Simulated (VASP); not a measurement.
Crystal: Si6B.

```
CELL_PARAMETERS angstrom
0.00000 3.72722 3.72722
3.72722 0.00000 3.72722
3.72722 3.72722 0.00000
ATOMIC_POSITIONS crystal
Si 0.50000 0.50000 0.00000
Si 0.50000 0.00000 0.50000
Si 0.00000 0.00000 0.50000
Si 0.00000 0.50000 0.00000
Si 0.00000 0.50000 0.50000
Si 0.50000 0.00000 0.00000
B 0.00000 0.00000 0.00000
```

The cell was generated, and may not be a known phase.

```yaml
Program: VASP 6.6.1
Task: relaxation of cell and atoms
Functional: PBE
Potentials_or_basis: VASP PAW PBE potentials, release 64 (Si, B)
Cutoff: 500 eV
k_mesh: 4 × 4 × 4
Occupations: gaussian, width 0.2 eV
Spin: no spin polarisation
```

At the start: pressure -5.6 GPa; volume 14.79 Å³/atom.

Question: How do energy, volume and symmetry change on relaxing?

Answer: Over 3 steps the energy falls by 18.1 meV/atom and the volume is 13.83 Å³/atom (-6.5 %); space group Fm-3m (No. 225, to 0.1 Å) before and after.

Step by step:
| step | energy change (eV) | largest force (eV/Å) | pressure (GPa) | volume (Å³) |
| --- | --- | --- | --- | --- |
| 1 | 0.0000 | 0.0000 | -5.63 | 103.56 |
| 2 | -0.1240 | 0.0000 | 0.94 | 95.96 |
| 3 | -0.1266 | 0.0000 | 0.01 | 96.83 |

Final structure:
```
Si B
1.0
     0.00000    3.64474    3.64474
     3.64474    0.00000    3.64474
     3.64474    3.64474    0.00000
Si B
6 1
Direct
  0.50000 0.50000 0.00000
  0.50000 0.00000 0.50000
  0.00000 0.00000 0.50000
  0.00000 0.50000 0.00000
  0.00000 0.50000 0.50000
  0.50000 0.00000 0.00000
  0.00000 0.00000 0.00000
```

Caveat: the k points lie up to 0.37 Å⁻¹ apart in the final cell, too coarse for converged energies and pressures of a metal; an odd number of electrons without spin polarisation forces a metal; a magnetic or distorted state may lie lower.

Run time: the PBE cell relaxation behind this (7 atoms in its input) took 68 s of wall time on one MPI rank of Intel Xeon 8481C. The command was `mpirun -np 1 vasp_std > vasp.out`. The host was shared, so the time is rough.
